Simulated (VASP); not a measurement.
Here is a VASP 6.6.1 calculation.

File INCAR:

```
ALGO     = Normal         # electronic algorithm
EDIFF    = 1E-7           # SCF threshold, eV
ENCUT    = 520            # plane-wave cutoff, eV
GGA      = PE             # functional
ISIF     = 2              # what is computed and relaxed
ISMEAR   = 0              # smearing method
LASPH    = True           # aspherical terms in the spheres
LCHARG   = True           # write CHGCAR
LELF     = True           # ELF
LREAL    = False          # projectors in reciprocal space
LVHAR    = True         
LWAVE    = False          # write WAVECAR
NBANDS   = 35             # bands
NELM     = 60             # most SCF steps
PREC     = Accurate       # precision mode
SIGMA    = 0.05           # smearing width, eV
```

KPOINTS

```
k-points
0
Gamma
  9 9 2
```

File POSCAR:

```
WSe2
1.0
   -3.3206937274      0.0000000000      0.0000000000
   -1.6603468637     -2.8758051261      0.0000000000
   -4.5661199098     -2.6362505591     15.2573262715
W Se
2 4
Direct
    0.2829148333      0.2829148333      0.0550000000
    0.1578981667      0.1578981667      0.5550000000
   -0.0746164305     -0.0746164305      0.4450199235
   -0.1996330972     -0.1996330972      0.9450199235
   -0.2762539028     -0.2762539028      0.6649800765
    0.5154294305      0.5154294305      0.1649800765
```

Potentials or basis: VASP PAW PBE potentials, release 64 (W_sv, Se).

Launch:

```sh
$ cat potpaw_PBE.64/W_sv/POTCAR potpaw_PBE.64/Se/POTCAR > POTCAR
$ mpirun -np 1 vasp_std > vasp.out
```

Problem. What does it give for the largest force?

Solution. 3.368 eV/Å.

Problem. Predict the band gap on the k mesh.

Solution. 1.20 eV (least direct gap 1.32 eV).

Problem. What does it give for the pressure?

Solution. 2.0 GPa.

Stress tensor (GPa, compression positive):
```
 0.34 -1.59 -3.74
-1.59  2.17 -2.16
-3.74 -2.16  3.50
```

Caveat: the cell differs from its parent crystal (the part above a cut slid along it); spin-orbit coupling is left out, which moves the levels of the heavy elements; this functional lacks dispersion, which binds layers or chains, so the pressure and a relaxed spacing across them are unreliable; forces of over 1 eV/Å act on the atoms, so gaps and moduli don't describe the material at rest. A k mesh can miss the band edges.

Run time: the PBE single point behind this (6 atoms in its input) took 8.7 min (wall time) on one MPI rank of Intel Xeon Platinum 8259CL (Skylake/Cascade Lake). The host was shared with other jobs, which can slow a run.
